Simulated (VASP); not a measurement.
# MoW3 (Cmmm) in VASP: single point with PBE

Aim: the single point of MoW3 with PBE.

Program: VASP 6.6.1. These are calculated values, not measurements. Logs are shortened: lines on timing, memory, paths and dates and some standing lists are left out, and cuts for length are marked.

**1. The cell of the first run**

Symmetry: Cmmm, No. 65, orthorhombic system. Conventional cell: a = 3.184 Å, b = 4.491 Å, c = 8.970 Å, α = 90.00°, β = 90.00°, γ = 90.00°. Mo (site symmetry mmm) has 8 W at 2.75 to 3.17 Å and 6 Mo at 2.75 to 3.18 Å within 3.6 Å. W (site symmetry mm2) has 4 Mo at 2.75 to 3.17 Å and 10 W at 2.75 to 3.18 Å within 3.6 Å. W (site symmetry mmm) has 14 W at 2.75 to 3.18 Å within 3.6 Å.

**2. Single point, PBE**

Contents of INCAR:

```
SYSTEM = MoW3
PREC     = Accurate       ! precision mode
ENCUT    = 500            ! plane-wave cutoff, eV
EDIFF    = 1E-6           ! SCF threshold, eV
ISMEAR   = 0              ! smearing method
SIGMA    = 0.2            ! smearing width, eV
LREAL    = .FALSE.        ! projectors in reciprocal space
LASPH    = .TRUE.         ! aspherical terms in the spheres
NELM     = 120            ! most SCF steps
ALGO     = Normal         ! electronic algorithm
ISIF     = 2              ! what is computed and relaxed
LWAVE    = .FALSE.        ! write WAVECAR
LCHARG   = .FALSE.        ! write CHGCAR
GGA      = PE             ! functional
NBANDS   = 36             ! bands
GGA_COMPAT= .FALSE.
```

Contents of KPOINTS:

```
Automatic mesh
0
G
  7 7 2
  0 0 0
```

Contents of POSCAR:

```
MoW3
1.0
    1.5921233323     -2.2455067901      0.0000000000
    1.5921233323      2.2455067901      0.0000000000
    0.0000000000      0.0000000000      8.9703758673
Mo W
1 3
Direct
    0.0000000000      0.0000000000      0.0000000000
    0.5000000000      0.5000000000      0.7506670112
    0.5000000000      0.5000000000      0.2493329888
    0.0000000000      0.0000000000      0.5000000000
```

Potentials or basis: VASP PAW PBE potentials, release 64 (Mo_sv, W_sv).

On the command line:

```console
$ cat potpaw_PBE.64/Mo_sv/POTCAR potpaw_PBE.64/W_sv/POTCAR > POTCAR
$ mpirun -np 1 vasp_std > vasp.out
```

OUTCAR:

```text
SYSTEM = MoW3
   PREC = Accurate
   ENCUT = 500
   EDIFF = 1E-6
   ISMEAR = 0
   LREAL = .FALSE.
   LASPH = .TRUE.
   NELM = 120
   ISIF = 2
   GGA = PE

 ion  position               nearest neighbor table
   1  0.000  0.000  0.000-   2 2.75   3 2.75   2 2.75   3 2.75   2 3.17   3 3.17   2 3.17   3 3.17

   2  0.500  0.500  0.751-   1 2.75   1 2.75   4 2.76   4 2.76   1 3.17   1 3.17   4 3.18   4 3.18

   3  0.500  0.500  0.249-   1 2.75   1 2.75   4 2.76   4 2.76   1 3.17   1 3.17   4 3.18   4 3.18

   4  0.000  0.000  0.500-   2 2.76   3 2.76   2 2.76   3 2.76   2 3.18   3 3.18   2 3.18   3 3.18

  LATTYP: Found a base centered orthorhombic cell.
 ALAT       =     3.1842466646
 B/A-ratio  =     1.4103849523
 C/A-ratio  =     2.8171108624

  Lattice vectors:

 A1 = (   1.5921233323,  -2.2455067901,   0.0000000000)
 A2 = (   1.5921233323,   2.2455067901,   0.0000000000)
 A3 = (   0.0000000000,   0.0000000000,   8.9703758673)

Analysis of symmetry for initial positions (statically):
=====================================================================
 Subroutine PRICEL returns:
 Original cell was already a primitive cell.

 Routine SETGRP: Setting up the symmetry group for a
 base centered orthorhombic supercell.

 Subroutine GETGRP returns: Found  8 space group operations
 (whereof  8 operations were pure point group operations)
 out of a pool of  8 trial point group operations.

The static configuration has the point symmetry D_2h.

Analysis of symmetry for dynamics (positions and initial velocities):
=====================================================================
 Subroutine PRICEL returns:
 Original cell was already a primitive cell.

 Routine SETGRP: Setting up the symmetry group for a
 base centered orthorhombic supercell.

 Subroutine GETGRP returns: Found  8 space group operations
 (whereof  8 operations were pure point group operations)
 out of a pool of  8 trial point group operations.

The dynamic configuration has the point symmetry D_2h.

 Subroutine INISYM returns: Found  8 space group operations
 (whereof  8 operations are pure point group operations),
 and found     1 'primitive' translations

----------------------------------------------------------------------------------------

                                     Primitive cell

  volume of cell :      64.1404

  direct lattice vectors                    reciprocal lattice vectors
     1.592123332 -2.245506790  0.000000000     0.314046023 -0.222666884  0.000000000
     1.592123332  2.245506790  0.000000000     0.314046023  0.222666884  0.000000000
     0.000000000  0.000000000  8.970375867     0.000000000  0.000000000  0.111478049

  length of vectors
     2.752663701  2.752663701  8.970375867     0.384974604  0.384974604  0.111478049

  position of ions in fractional coordinates (direct lattice)
     0.000000000  0.000000000  0.000000000
     0.500000000  0.500000000  0.750667011
     0.500000000  0.500000000  0.249332989
     0.000000000  0.000000000  0.500000000

  ion indices of the primitive-cell ions
   primitive index   ion index
                 1           1
                 2           2
                 3           3
                 4           4

----------------------------------------------------------------------------------------

 KPOINTS: Automatic mesh

Automatic generation of k-mesh.
 Grid dimensions read from file:
 generate k-points for:    7    7    2

 Generating k-lattice:

  Cartesian coordinates                     Fractional coordinates (reciprocal lattice)
     0.044863718 -0.031809555  0.000000000     0.142857143  0.000000000  0.000000000
     0.044863718  0.031809555  0.000000000     0.000000000  0.142857143  0.000000000
     0.000000000  0.000000000  0.055739024     0.000000000  0.000000000  0.500000000

  Length of vectors
     0.054996372  0.054996372  0.055739024

  Shift w.r.t. Gamma in fractional coordinates (k-lattice)
     0.000000000  0.000000000  0.000000000

 Subroutine IBZKPT returns following result:
 ===========================================

 Found     32 irreducible k-points:

 Following reciprocal coordinates:
            Coordinates               Weight
  0.000000  0.000000  0.000000      1.000000
  0.142857  0.000000  0.000000      4.000000
  0.285714  0.000000  0.000000      4.000000
  0.428571 -0.000000  0.000000      4.000000
  0.142857  0.142857  0.000000      2.000000
  0.285714  0.142857  0.000000      4.000000
[... 16 lines left out ...]
  0.428571  0.142857  0.500000      4.000000
 -0.428571  0.142857  0.500000      4.000000
 [... further k-points ...]
   k-points           NKPTS =     32   k-points in BZ     NKDIM =     32   number of bands    NBANDS=     36
   number of dos      NEDOS =    301   number of ions     NIONS =      4
   total plane-waves  NPLWV =  28000
   dimension x,y,z NGX =    20 NGY =   20 NGZ =   70
   dimension x,y,z NGXF=    40 NGYF=   40 NGZF=  140
   ions per type =               1   3
   NGX,Y,Z   is equivalent  to a cutoff of  12.08, 12.08, 12.97 a.u.
   NGXF,Y,Z  is equivalent  to a cutoff of  24.16, 24.16, 25.95 a.u.
 SYSTEM =  MoW3
   PREC   = accura    normal or accurate (medium, high low for compatibility)
   ISTART =      0    job   : 0-new  1-cont  2-samecut
   ICHARG =      2    charge: 1-file 2-atom 10-const
   ISPIN  =      1    spin polarized calculation?
   LNONCOLLINEAR =      F non collinear calculations
   LSORBIT =      F    spin-orbit coupling
   LASPH  =      T    aspherical Exc in radial PAW
   ENCUT  =  500.0 eV  36.75 Ry    6.06 a.u.   5.02  5.02 16.36*2*pi/ulx,y,z
   NELM   =    120;   NELMIN=  2; NELMDL= -5     # of ELM steps
   EDIFF  = 0.1E-05   stopping-criterion for ELM
   LREAL  =      F    real-space projection
   EDIFFG = 0.1E-04   stopping-criterion for IOM
   NSW    =      0    number of steps for IOM
   IBRION =     -1    ionic relax: 0-MD 1-quasi-New 2-CG
   NFREE  =      0    steps in history (QN), initial steepest desc. (CG)
   ISIF   =      2    stress and relaxation
   ISYM   =      2    0-nonsym 1-usesym 2-fastsym
   POTIM  = 0.5000    time-step for ionic-motion
   TEBEG  =    0.0;   TEEND  =   0.0 temperature during run
   PSTRESS=    0.0 pullay stress
   NELECT =      56.0000    total number of electrons
   NUPDOWN=      -1.0000    fix difference up-down
   EMIN   =  10.00;   EMAX   =-10.00  energy-range for DOS
   EFERMI =   0.00;   METHOD = LEGACY
   ISMEAR =     0;   SIGMA  =   0.20  broadening in eV -4-tet -1-fermi 0-gaus
   EFERMI_NEDOS =   21; number of points for ismear=-14 and -15
   IALGO  =     38    algorithm
   IMIX   =      4    mixing-type and parameters
     AMIX     =   0.40;   BMIX     =  1.00
     AMIX_MAG =   1.60;   BMIX_MAG =  1.00
  volume/ion in A,a.u.               =      16.04       108.21
  Fermi-wavevector in a.u.,A,eV,Ry     =   1.564685  2.956826 33.310318  2.448239
  Thomas-Fermi vector in A             =   2.667272
   LORBIT       =      0    0 simple, 1 ext, 2 COOP (PROOUT), +10 PAW based schemes
   GGA     = PE    functional components
   LHFCALC =     F    Hartree Fock is set to
   AEXX    =    0.0000 exact exchange contribution
   IVDW    =     0    specifies the selected vdW correction
   LEPSILON=     F    determine dielectric tensor
   LRPA    =     F    only Hartree local field effects (RPA)
 non-spin polarized calculation
 Gauss-broadening in eV      SIGMA  =   0.20
  energy-cutoff  :      500.00
  volume of cell :       64.14
 maximum number of plane-waves:      1654
   NGX = 11   NGY = 11   NGZ = 33

 number of electron      56.0000007 magnetization

 Free energy of the ion-electron system (eV)
  ---------------------------------------------------
  ext. energy  EPLUGINS =         0.00000000
  ---------------------------------------------------
  free energy    TOTEN  =       -49.75520017 eV

  energy without entropy =      -49.69896358  energy(sigma->0) =      -49.72708188

 E-fermi :  11.5780     XC(G=0): -13.4922

 val. band max:       11.5669491685   @ k =  -0.1429   0.1429   0.5000
 cond. band min:      11.5847731125   @ k =   0.4286   0.4286   0.0000
 fundamental gap:      0.0178239440
 Fermi energy:        11.5780484855

 k-point     1 :       0.0000    0.0000    0.0000
  band No.  band energies     occupation
      1     -62.6596      2.00000
      2     -62.6061      2.00000
      3     -62.5693      2.00000
      4     -49.6453      2.00000
      5     -27.3327      2.00000
      6     -26.8784      2.00000
[... 28 lines left out ...]
     35      13.5273      0.00000
     36      13.7442      0.00000

 k-point     2 :       0.1429    0.0000    0.0000
  band No.  band energies     occupation
      1     -62.6435      2.00000
      2     -62.5941      2.00000
      3     -62.5616      2.00000
      4     -49.6230      2.00000
      5     -27.2778      2.00000
      6     -26.9261      2.00000
[... 28 lines left out ...]
     35      13.7219      0.00000
     36      13.9122      0.00000

 k-point     3 :       0.2857    0.0000    0.0000
  band No.  band energies     occupation
      1     -62.6048      2.00000
      2     -62.5673      2.00000
      3     -62.5467      2.00000
      4     -49.5727      2.00000
      5     -27.2028      2.00000
      6     -27.1393      2.00000
[... 28 lines left out ...]
     35      14.1584      0.00000
     36      14.4270      0.00000
[... 742 lines left out ...]
 k-point    23 :       0.4286    0.1429    0.5000
  band No.  band energies     occupation
      1     -62.5535      2.00000
      2     -62.5353      2.00000
      3     -62.5340      2.00000
      4     -49.5127      2.00000
      5     -27.3495      2.00000
      6     -27.3289      2.00000
[... 28 lines left out ...]
     35      15.8108      0.00000
     36      15.9513      0.00000

 k-point    24 :      -0.4286    0.1429    0.5000
  band No.  band energies     occupation
      1     -62.5708      2.00000
      2     -62.5381      2.00000
      3     -62.5221      2.00000
      4     -49.5189      2.00000
      5     -27.3056      2.00000
      6     -27.2907      2.00000
[... 28 lines left out ...]
     35      15.5874      0.00000
     36      15.9779      0.00000

 [... further k-points ...]

------------------------ aborting loop because EDIFF is reached ----------------------------------------

  FORCE on cell =-STRESS in cart. coord.  units (eV):
  Direction    XX          YY          ZZ          XY          YZ          ZX
  --------------------------------------------------------------------------------------
  -------------------------------------------------------------------------------------
  Total        0.2263615      0.2513009      0.2486644      0.0000000      0.0000000      0.0000000
  in kB        5.6543326      6.2773016      6.2114435      0.0000000      0.0000000      0.0000000
  external PRESSURE =       6.0476926 kB  Pullay stress =       0.0000000 kB

 VOLUME and BASIS-vectors are now :
 -----------------------------------------------------------------------------
  energy-cutoff  :      500.00
  volume of cell :       64.14
      direct lattice vectors                 reciprocal lattice vectors
     1.592123332 -2.245506790  0.000000000     0.314046023 -0.222666884  0.000000000
     1.592123332  2.245506790  0.000000000     0.314046023  0.222666884  0.000000000
     0.000000000  0.000000000  8.970375867     0.000000000  0.000000000  0.111478049

 POSITION                                       TOTAL-FORCE (eV/Angst)
 -----------------------------------------------------------------------------------
      0.00000      0.00000      0.00000        -0.000000      0.000000      0.000000
      1.59212      0.00000      6.73377         0.000000      0.000000      0.006724
      1.59212      0.00000      2.23661        -0.000000      0.000000     -0.006724
      0.00000      0.00000      4.48519        -0.000000      0.000000      0.000000
 -----------------------------------------------------------------------------------
    total drift:                                0.000000      0.000000      0.000000

  FREE ENERGIE OF THE ION-ELECTRON SYSTEM (eV)
  ---------------------------------------------------
  free  energy   TOTEN  =       -49.7552001715 eV

  energy  without entropy=      -49.6989635801  energy(sigma->0) =      -49.72708188
```

Wall time 60 s (1 thread of Intel Xeon 8481C, shared host); peak memory 0.21 GiB.

What came out:

```yaml
Free_energy: -49.7552 eV
Pressure: 0.6 GPa
Largest_force: 0.007 eV/Å
Band_gap_on_the_k_mesh: zero (bands 28 and 29 overlap by 2.16 eV)
```

Forces on the atoms (eV/Å):
```
Mo   0.000  0.000  0.000
W    0.000  0.000  0.007
W    0.000  0.000 -0.007
W    0.000  0.000  0.000
```

Caveat: spin-orbit coupling is left out, which moves the levels of the heavy elements.
